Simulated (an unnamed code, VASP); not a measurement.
**PbSeS: VASP beside the unnamed code**

File POSCAR:

```
PbSeS
1.0
    3.8939893738      0.0000000000      0.0000000000
   -1.9469946869      3.3722937198      0.0000000000
    0.0000000000      0.0000000000     30.1315814032
Pb S Se
1 1 1
Direct
    0.0000000000      0.0000000000      0.3004200915
    0.3333333333      0.6666666667      0.3505144933
    0.6666666667      0.3333333333      0.2451352112
```

The input INCAR.step1:

```
SYSTEM = PbSeS
ALGO = Normal
DIPOL = 0.5 0.5 0.299
EDIFF = 1E-5
ENCUT = 520
GGA = PE
IDIPOL = 3
ISIF = 2
ISMEAR = 0
LASPH = .TRUE.
LDIPOL = .TRUE.
LREAL = .FALSE.
LWAVE = .TRUE.
NBANDS = 20
NELM = 100
PREC = Accurate
SIGMA = 0.01
```

Contents of INCAR.step2:

```
SYSTEM = PbSeS
AEXX = 0.1
ALGO = Normal
DIPOL = 0.5 0.5 0.299
EDIFF = 1E-6
ENCUT = 520
IDIPOL = 3
ISIF = 2
ISMEAR = 0
ISTART = 1
LASPH = .TRUE.
LCHARG = .TRUE.
LDIPOL = .TRUE.
LELF = .TRUE.
LHFCALC = .TRUE.
LMIXTAU = .TRUE.
LREAL = .FALSE.
LVACPOTAV = .TRUE.
LVHAR = .TRUE.
LWAVE = .FALSE.
METAGGA = R2SCAN
NBANDS = 20
NELM = 100
PREC = Accurate
PRECFOCK = Normal
SIGMA = 0.01
```

File KPOINTS:

```
k-points
0
G
  6 6 1
  0 0 0
```

Input for the unnamed code:

```yaml
crystal:
  lattice:
    - [3.8939893738, 0.0, 0.0]
    - [-1.9469946869, 3.3722937198, 0.0]
    - [0.0, 0.0, 30.1315814032]
  atoms:
    - { symbol: Pb, position: [0.0, 0.0, 0.3004200915] }
    - { symbol: S, position: [0.3333333333, 0.6666666667, 0.3505144933] }
    - { symbol: Se, position: [0.6666666667, 0.3333333333, 0.2451352112] }
  periodic: [true, true, false]
kpoints:
  mp_grid: { grid: [6, 6, 1] }
  band_path:
    path:
      - [0.0, 0.0, 0.0]
      - [0.5, 0.0, 0.0]
      - [0.3333333333, 0.3333333333, 0.0]
      - [0.0, 0.5, 0.0]
    npoints: 1
hamiltonian:
  xc: r2scanh
scf:
  occupations: { method: fixed }
  n_extra_bands: 4
output:
  forces: true
  stress: true
  eigenvalues: true
```

Alike in both runs: task single point; functional r2SCANh; k mesh 6 × 6 × 1; no spin polarisation.

|  | VASP | unnamed code |
| --- | --- | --- |
| version | VASP 6.6.1 | unnamed code |
| potentials or method | VASP PAW PBE potentials, release 64 (Pb_d, S, Se) | plane waves, PAW |
| plane-wave cutoff (eV) | 520 | 500 |
| occupations | gaussian, width 0.01 eV | fixed |
| valence electrons in the cell | 26 | 36 |

The unnamed code gave:

```
gap on the k mesh at the Fermi level (eV) : 0.88
rms of the force components (eV/Å)        : 0.081
```

Task: Estimate VASP's values.

Result: gap on the k mesh at the Fermi level (eV): 0.89; rms of the force components (eV/Å): 0.078.

VASP's potentials were made for PBE, not for r2SCANh. Atom by atom the forces differ by 0.003 eV/Å (rms over components). VASP's potentials hold 26 valence electrons a cell and the unnamed code's 36, so a difference there can come from the potentials and not from the codes. The unnamed code's warnings: metallic iterate, stress exchange threshold loose, stress scf threshold loose.

Spin-orbit coupling is off throughout.

Run times:

|  | VASP | unnamed code |
| --- | --- | --- |
| wall time | not given | 125 s |
| run on | 1 core | 4 threads |
| processor | virtual AMD Turin | Intel Xeon 6975P-C (Granite Rapids) |
| launch command | `mpirun -np 1 vasp_std > vasp.out` | `dft run input.yaml --threads 4 --pin off --max-ram 5529MiB --backend cpu --events-out ev --progress --plain --runs-dir out` |

Each run was timed once on a shared host, so it is rough. A run may also have computed things that aren't shown. The unnamed code was a development build. These times show the scale of the cost.
